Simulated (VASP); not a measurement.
Here is a VASP 6.6.1 calculation.

The input INCAR:

```
SYSTEM = CrO2
PREC = Accurate ; ENCUT = 520
EDIFF = 1E-6 ; ISMEAR = 0
SIGMA = 0.1 ; LREAL = .FALSE.
LASPH = .TRUE. ; NELM = 150
ALGO = Normal ; ISIF = 2
LWAVE = .FALSE. ; LCHARG = .FALSE.
ISPIN = 2 ; MAGMOM = 1.92 1.92 0 0 0 0
LORBIT = 11 ; LMAXMIX = 4
GGA = PE ; NBANDS = 37
```

File KPOINTS:

```
Automatic mesh
0
G
  8 8 12
  0 0 0
```

The input POSCAR:

```
CrO2
1.0
    4.4436022274      0.0000000000      0.0000000000
    0.0000000000      4.4436022274      0.0000000000
    0.0000000000      0.0000000000      2.9213387722
Cr O
2 4
Direct
    0.0000000000      0.0000000000      0.0000000000
    0.5000000000      0.5000000000      0.5000000000
    0.3035527349      0.3035527349      0.0000000000
    0.1964472651      0.8035527349      0.5000000000
    0.6964472651      0.6964472651      0.0000000000
    0.8035527349      0.1964472651      0.5000000000
```

Potentials or basis: VASP PAW PBE potentials, release 64 (Cr_pv, O).

Run with:

```sh
$ cat potpaw_PBE.64/Cr_pv/POTCAR potpaw_PBE.64/O/POTCAR > POTCAR
$ mpirun -np 1 vasp_std > vasp.out
```

Q: What does it give for the site moments?

A: Cr +2.10; O -0.08 μB.

Q: What does it give for the pressure?

A: 0.7 GPa.

Q: Estimate the largest force.

A: 0.016 eV/Å.

Forces in eV/Å, atoms in the order of the input:
```
Cr   0.000  0.000  0.000
Cr   0.000  0.000  0.000
O   -0.011 -0.011  0.000
O    0.011 -0.011  0.000
O    0.011  0.011  0.000
O   -0.011  0.011  0.000
```

Caveat: the run started ferromagnetic, and an antiferromagnetic order may lie lower in energy.

The PBE single point behind this (6 atoms in its input) took 5.2 min (wall time) on one MPI rank of Intel Xeon (Emerald Rapids). The host was shared with other jobs.
